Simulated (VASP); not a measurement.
# MgMnIr (P4/nmm) in VASP: single point with r2SCAN

Aim: the single point of MgMnIr with r2SCAN.

Everything below comes from runs of VASP 6.6.1. Logs are shortened: lines on timing, memory, paths and dates and some standing lists are left out, and cuts for length are marked.

## (1) The cell of the first run

Symmetry: P4/nmm, No. 129, tetragonal system. The conventional cell has a = 3.845 Å, b = 3.845 Å, c = 6.746 Å, α = 90.00°, β = 90.00°, γ = 90.00°. Ir (site symmetry 4mm) has 6 Mg at 2.90 to 3.64 Å and 4 Mn at 3.01 Å and 8 Ir at 3.44 to 3.85 Å within 3.9 Å. Within 3.2 Å of Mg (site symmetry 4mm) lie 4 Mn at 2.33 Å and 5 Ir at 2.90 to 3.10 Å. Within 3.1 Å of Mn (site symmetry -4m2) lie 4 Mg at 2.33 Å and 4 Mn at 2.72 Å and 4 Ir at 3.01 Å.

## (2) Single point, r2SCAN

POSCAR

```
MgMnIr
1.0
    3.8452260000      0.0000000000      0.0000000000
    0.0000000000      3.8452260000      0.0000000000
    0.0000000000      0.0000000000      6.7459660000
Ir Mg Mn
2 2 2
Direct
    0.0000000000      0.5000000000      0.6560000000
    0.5000000000      0.0000000000      0.3440000000
    0.0000000000      0.5000000000      0.1960000000
    0.5000000000      0.0000000000      0.8040000000
    0.0000000000      0.0000000000      0.0000000000
    0.5000000000      0.5000000000      0.0000000000
```

INCAR.step1

```
SYSTEM = MgMnIr
PREC = Accurate ; ENCUT = 520
ISMEAR = -1 ; SIGMA = 0.1
LREAL = .FALSE. ; LASPH = .TRUE.
NELM = 100 ; NBANDS = 33
GGA = PE ; ALGO = Normal
EDIFF = 1E-4 ; LWAVE = .TRUE.
LCHARG = .FALSE.
```

INCAR.step2

```
SYSTEM = MgMnIr
PREC = Accurate ; ENCUT = 520
EDIFF = 1E-7 ; ISMEAR = -1
SIGMA = 0.1 ; LREAL = .FALSE.
LASPH = .TRUE. ; NELM = 100
ALGO = Normal ; ISIF = 2
LWAVE = .FALSE. ; LCHARG = .TRUE.
METAGGA = R2SCAN ; LMIXTAU = .TRUE.
LELF = .TRUE. ; LVHAR = .TRUE.
NBANDS = 33 ; ISTART = 1
```

KPOINTS

```
Automatic mesh
0
G
  9 9 5
  0 0 0
```

Potentials or basis: VASP PAW PBE potentials, release 64 (Ir, Mg, Mn_pv).

Command:

```bash
cat potpaw_PBE.64/Ir/POTCAR potpaw_PBE.64/Mg/POTCAR potpaw_PBE.64/Mn_pv/POTCAR > POTCAR
cp INCAR.step1 INCAR
mpirun -np 1 vasp_std > vasp.out
cp INCAR.step2 INCAR
mpirun -np 1 vasp_std > vasp.out
```

OUTCAR:

```text
SYSTEM = MgMnIr
   PREC = Accurate
   ENCUT = 520
   EDIFF = 1E-7
   ISMEAR = -1
   LREAL = .FALSE.
   LASPH = .TRUE.
   NELM = 100
   ISIF = 2
   METAGGA = R2SCAN
   ISTART = 1

 ion  position               nearest neighbor table
   1  0.000  0.500  0.656-   4 2.90   4 2.90   4 2.90   4 2.90   5 3.01   6 3.01   6 3.01   5 3.01
                             3 3.10
   2  0.500  0.000  0.344-   3 2.90   3 2.90   3 2.90   3 2.90   6 3.01   6 3.01   5 3.01   5 3.01
                             4 3.10
   3  0.000  0.500  0.196-   5 2.33   6 2.33   5 2.33   6 2.33   2 2.90   2 2.90   2 2.90   2 2.90
                             1 3.10
   4  0.500  0.000  0.804-   5 2.33   6 2.33   6 2.33   5 2.33   1 2.90   1 2.90   1 2.90   1 2.90
                             2 3.10
   5  0.000  0.000  0.000-   3 2.33   4 2.33   3 2.33   4 2.33   6 2.72   6 2.72   6 2.72   6 2.72
                             2 3.01   1 3.01   2 3.01   1 3.01
   6  0.500  0.500  0.000-   3 2.33   4 2.33   4 2.33   3 2.33   5 2.72   5 2.72   5 2.72   5 2.72
                             1 3.01   2 3.01   2 3.01   1 3.01

  LATTYP: Found a simple tetragonal cell.
 ALAT       =     3.8452260000
 C/A-ratio  =     1.7543743853

  Lattice vectors:

 A1 = (   3.8452260000,   0.0000000000,   0.0000000000)
 A2 = (   0.0000000000,   3.8452260000,   0.0000000000)
 A3 = (   0.0000000000,   0.0000000000,   6.7459660000)

Analysis of symmetry for initial positions (statically):
=====================================================================
 Subroutine PRICEL returns:
 Original cell was already a primitive cell.

 Routine SETGRP: Setting up the symmetry group for a
 simple tetragonal supercell.

 Subroutine GETGRP returns: Found 16 space group operations
 (whereof  8 operations were pure point group operations)
 out of a pool of 16 trial point group operations.

The static configuration has the point symmetry D_2d.
 The point group associated with its full space group is D_4h.

Analysis of symmetry for dynamics (positions and initial velocities):
=====================================================================
 Subroutine PRICEL returns:
 Original cell was already a primitive cell.

 Routine SETGRP: Setting up the symmetry group for a
 simple tetragonal supercell.

 Subroutine GETGRP returns: Found 16 space group operations
 (whereof  8 operations were pure point group operations)
 out of a pool of 16 trial point group operations.

The dynamic configuration has the point symmetry D_2d.
 The point group associated with its full space group is D_4h.

 Subroutine INISYM returns: Found 16 space group operations
 (whereof  8 operations are pure point group operations),
 and found     1 'primitive' translations

----------------------------------------------------------------------------------------

                                     Primitive cell

  volume of cell :      99.7443

  direct lattice vectors                    reciprocal lattice vectors
     3.845226000  0.000000000  0.000000000     0.260062738  0.000000000  0.000000000
     0.000000000  3.845226000  0.000000000     0.000000000  0.260062738  0.000000000
     0.000000000  0.000000000  6.745966000     0.000000000  0.000000000  0.148236739

  length of vectors
     3.845226000  3.845226000  6.745966000     0.260062738  0.260062738  0.148236739

  position of ions in fractional coordinates (direct lattice)
     0.000000000  0.500000000  0.656000000
     0.500000000  0.000000000  0.344000000
     0.000000000  0.500000000  0.196000000
     0.500000000  0.000000000  0.804000000
     0.000000000  0.000000000  0.000000000
     0.500000000  0.500000000  0.000000000

  ion indices of the primitive-cell ions
   primitive index   ion index
                 1           1
                 2           2
                 3           3
                 4           4
                 5           5
                 6           6

----------------------------------------------------------------------------------------

 KPOINTS: Automatic mesh

Automatic generation of k-mesh.
 Grid dimensions read from file:
 generate k-points for:    9    9    5

 Generating k-lattice:

  Cartesian coordinates                     Fractional coordinates (reciprocal lattice)
     0.028895860  0.000000000  0.000000000     0.111111111  0.000000000  0.000000000
     0.000000000  0.028895860  0.000000000     0.000000000  0.111111111  0.000000000
     0.000000000  0.000000000  0.029647348     0.000000000  0.000000000  0.200000000

  Length of vectors
     0.028895860  0.028895860  0.029647348

  Shift w.r.t. Gamma in fractional coordinates (k-lattice)
     0.000000000  0.000000000  0.000000000

 Subroutine IBZKPT returns following result:
 ===========================================

 Found     45 irreducible k-points:

 Following reciprocal coordinates:
            Coordinates               Weight
  0.000000  0.000000  0.000000      1.000000
  0.111111  0.000000  0.000000      4.000000
  0.222222  0.000000  0.000000      4.000000
  0.333333  0.000000  0.000000      4.000000
  0.444444  0.000000  0.000000      4.000000
  0.111111  0.111111  0.000000      4.000000
[... 16 lines left out ...]
  0.333333  0.111111  0.200000     16.000000
  0.444444  0.111111  0.200000     16.000000
 [... further k-points ...]
   k-points           NKPTS =     45   k-points in BZ     NKDIM =     45   number of bands    NBANDS=     33
   number of dos      NEDOS =    301   number of ions     NIONS =      6
   total plane-waves  NPLWV =  45000
   dimension x,y,z NGX =    30 NGY =   30 NGZ =   50
   dimension x,y,z NGXF=    60 NGYF=   60 NGZF=  100
   ions per type =               2   2   2
   NGX,Y,Z   is equivalent  to a cutoff of  12.97, 12.97, 12.32 a.u.
   NGXF,Y,Z  is equivalent  to a cutoff of  25.94, 25.94, 24.64 a.u.
 SYSTEM =  MgMnIr
   PREC   = accura    normal or accurate (medium, high low for compatibility)
   ISTART =      1    job   : 0-new  1-cont  2-samecut
   ICHARG =      0    charge: 1-file 2-atom 10-const
   ISPIN  =      1    spin polarized calculation?
   LNONCOLLINEAR =      F non collinear calculations
   LSORBIT =      F    spin-orbit coupling
   LASPH  =      T    aspherical Exc in radial PAW
   ENCUT  =  520.0 eV  38.22 Ry    6.18 a.u.   7.15  7.15 12.54*2*pi/ulx,y,z
   NELM   =    100;   NELMIN=  2; NELMDL=  0     # of ELM steps
   EDIFF  = 0.1E-06   stopping-criterion for ELM
   LREAL  =      F    real-space projection
   EDIFFG = 0.1E-05   stopping-criterion for IOM
   NSW    =      0    number of steps for IOM
   IBRION =     -1    ionic relax: 0-MD 1-quasi-New 2-CG
   NFREE  =      0    steps in history (QN), initial steepest desc. (CG)
   ISIF   =      2    stress and relaxation
   ISYM   =      2    0-nonsym 1-usesym 2-fastsym
   POTIM  = 0.5000    time-step for ionic-motion
   TEBEG  =    0.0;   TEEND  =   0.0 temperature during run
   PSTRESS=    0.0 pullay stress
   NELECT =      48.0000    total number of electrons
   NUPDOWN=      -1.0000    fix difference up-down
   EMIN   =  10.00;   EMAX   =-10.00  energy-range for DOS
   EFERMI =   0.00;   METHOD = LEGACY
   ISMEAR =    -1;   SIGMA  =   0.10  broadening in eV -4-tet -1-fermi 0-gaus
   EFERMI_NEDOS =   21; number of points for ismear=-14 and -15
   IALGO  =     38    algorithm
   IMIX   =      4    mixing-type and parameters
     AMIX     =   0.40;   BMIX     =  1.00
     AMIX_MAG =   1.60;   BMIX_MAG =  1.00
  volume/ion in A,a.u.               =      16.62       112.18
  Fermi-wavevector in a.u.,A,eV,Ry     =   1.282899  2.424328 22.392890  1.645831
  Thomas-Fermi vector in A             =   2.415184
   LORBIT       =      0    0 simple, 1 ext, 2 COOP (PROOUT), +10 PAW based schemes
   METAGGA = R2SCAN    functional components
   LHFCALC =     F    Hartree Fock is set to
   AEXX    =    0.0000 exact exchange contribution
   IVDW    =     0    specifies the selected vdW correction
   LEPSILON=     F    determine dielectric tensor
   LRPA    =     F    only Hartree local field effects (RPA)
 non-spin polarized calculation
  energy-cutoff  :      520.00
  volume of cell :       99.74
 maximum number of plane-waves:      2708
 NGX is ok and might be reduce to    30
   NGX = 15   NGY = 15   NGZ = 25

 number of electron      48.0000012 magnetization

 Free energy of the ion-electron system (eV)
  ---------------------------------------------------
  ext. energy  EPLUGINS =         0.00000000
  ---------------------------------------------------
  free energy    TOTEN  =      -133.80296847 eV

  energy without entropy =     -133.46769243  energy(sigma->0) =     -133.63533045

 E-fermi :   4.8952     XC(G=0): -12.1744

 val. band max:        4.8872075593   @ k =   0.4444   0.4444   0.4000
 cond. band min:       4.9026189369   @ k =   0.4444   0.0000   0.4000
 fundamental gap:      0.0154113776
 Fermi energy:         4.8951663594

 k-point     1 :       0.0000    0.0000    0.0000
  band No.  band energies     occupation
      1     -44.6204      2.00000
      2     -44.6204      2.00000
      3     -44.6159      2.00000
      4     -44.5814      2.00000
      5     -44.4616      2.00000
      6     -44.4616      2.00000
[... 25 lines left out ...]
     32      12.7964      0.00000
     33      13.1365      0.00000

 k-point     2 :       0.1111    0.0000    0.0000
  band No.  band energies     occupation
      1     -44.6160      2.00000
      2     -44.6156      2.00000
      3     -44.6147      2.00000
      4     -44.5823      2.00000
      5     -44.4668      2.00000
      6     -44.4664      2.00000
[... 25 lines left out ...]
     32      11.5309      0.00000
     33      12.2748      0.00000
[... 754 lines left out ...]
     32       9.8457      0.00000
     33      10.1595      0.00000

 k-point    24 :       0.4444    0.1111    0.2000
  band No.  band energies     occupation
      1     -44.6008      2.00000
      2     -44.5952      2.00000
      3     -44.5883      2.00000
      4     -44.5625      2.00000
      5     -44.5233      2.00000
      6     -44.4973      2.00000
[... 25 lines left out ...]
     32       8.9827      0.00000
     33      10.9228      0.00000

 [... further k-points ...]

------------------------ aborting loop because EDIFF is reached ----------------------------------------

  FORCE on cell =-STRESS in cart. coord.  units (eV):
  Direction    XX          YY          ZZ          XY          YZ          ZX
  --------------------------------------------------------------------------------------
  -------------------------------------------------------------------------------------
  Total       -6.5138857     -6.5138857    -10.6450516      0.0000000      0.0000000      0.0000000
  in kB     -104.6315910   -104.6315910   -170.9899024      0.0000000      0.0000000      0.0000000
  external PRESSURE =    -126.7510282 kB  Pullay stress =       0.0000000 kB

 VOLUME and BASIS-vectors are now :
 -----------------------------------------------------------------------------
  energy-cutoff  :      520.00
  volume of cell :       99.74
      direct lattice vectors                 reciprocal lattice vectors
     3.845226000  0.000000000  0.000000000     0.260062738  0.000000000  0.000000000
     0.000000000  3.845226000  0.000000000     0.000000000  0.260062738  0.000000000
     0.000000000  0.000000000  6.745966000     0.000000000  0.000000000  0.148236739

 POSITION                                       TOTAL-FORCE (eV/Angst)
 -----------------------------------------------------------------------------------
      0.00000      1.92261      4.42535         0.000000     -0.000000      2.277356
      1.92261      0.00000      2.32061        -0.000000      0.000000     -2.277356
      0.00000      1.92261      1.32221         0.000000     -0.000000      5.613740
      1.92261      0.00000      5.42376         0.000000     -0.000000     -5.613740
      0.00000      0.00000      0.00000         0.000000     -0.000000      0.000000
      1.92261      1.92261      0.00000        -0.000000      0.000000      0.000000
 -----------------------------------------------------------------------------------
    total drift:                                0.000000      0.000000      0.000000

  FREE ENERGIE OF THE ION-ELECTRON SYSTEM (eV)
  ---------------------------------------------------
  free  energy   TOTEN  =      -133.8029684690 eV

  energy  without entropy=     -133.4676924258  energy(sigma->0) =     -133.63533045
```

Wall time 5 min (1 thread of Intel Xeon 6975P-C (Granite Rapids), shared host); peak memory 0.31 GiB.

What came out:

| Quantity | Value |
| --- | --- |
| Free energy | -133.8030 eV |
| Pressure | -12.7 GPa |
| Largest force | 5.614 eV/Å |
| Band gap on the k mesh | zero (bands 24 and 25 overlap by 0.47 eV) |

Forces on the atoms (eV/Å):
```
Ir   0.000  0.000  2.277
Ir   0.000  0.000 -2.277
Mg   0.000  0.000  5.614
Mg   0.000  0.000 -5.614
Mn   0.000  0.000  0.000
Mn   0.000  0.000  0.000
```

Caveat: the stress differs along the axes, from -17 to -10 GPa; the PAW data sets were made with another functional, which shifts forces and pressure a little; spin-orbit coupling is left out, which moves the levels of the heavy elements; the run has no spin polarisation.
